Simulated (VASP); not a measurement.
# Al4GaRu2: single point with PBE

Al4GaRu2:

```
CELL_PARAMETERS angstrom
-3.17213 3.17213 2.76253
3.17213 -3.17213 2.76253
3.17213 3.17213 -2.76253
ATOMIC_POSITIONS crystal
Al 0.78860 0.21015 0.99875
Al 0.78985 0.78860 0.57845
Al 0.21015 0.21140 0.42155
Al 0.21140 0.78985 0.00125
Ga 0.50000 0.50000 0.00000
Ru 0.25000 0.75000 0.50000
Ru 0.75000 0.25000 0.50000
```

The cell was generated, and may not be a known phase.

```
Program             : VASP 6.6.1
Task                : single point
Functional          : PBE
Potentials or basis : VASP PAW PBE potentials, release 64 (Al, Ga_d, Ru_pv)
Cutoff              : 500 eV
k mesh              : 4 × 4 × 4
Occupations         : gaussian, width 0.2 eV
Spin                : no spin polarisation
```

| Item | Value |
| --- | --- |
| Pressure | 0.1 GPa |
| Largest force | 0.073 eV/Å |
| Band gap on the k mesh | zero (an odd number of electrons rules out a gap without spin polarisation) |

Forces on the atoms (eV/Å):
```
Al  -0.025  0.068  0.000
Al   0.068  0.025  0.000
Al  -0.068 -0.025  0.000
Al   0.025 -0.068  0.000
Ga   0.000  0.000  0.000
Ru   0.000  0.000  0.000
Ru   0.000  0.000  0.000
```

Stress tensor (GPa, compression positive):
```
0.11 0.00 0.00
0.00 0.11 0.00
0.00 0.00 0.21
```

Levels at points of the mesh, in eV from the Fermi level:
```
           k point  band 24  band 25  band 26  band 27  band 28  band 29
(0.00, 0.00, 0.00)    -1.31    -0.94    -0.57    -0.51    -0.02    -0.02
(0.50, 0.00, 0.00)    -0.90    -0.63    -0.44    -0.02     1.17     1.28
(0.50, 0.50, 0.00)    -1.23    -0.74    -0.37    -0.13    -0.04     1.44
(0.50, 0.50, 0.50)    -0.38    -0.12    -0.12     1.92     1.95     2.61
```

Wall time 57 s on 1 thread of Intel(R) Xeon(R) Processor (Emerald Rapids) (shared host), peak memory 0.26 GiB.

Caveat: the k points lie up to 0.38 Å⁻¹ apart, too coarse for converged energies and pressures of a metal.
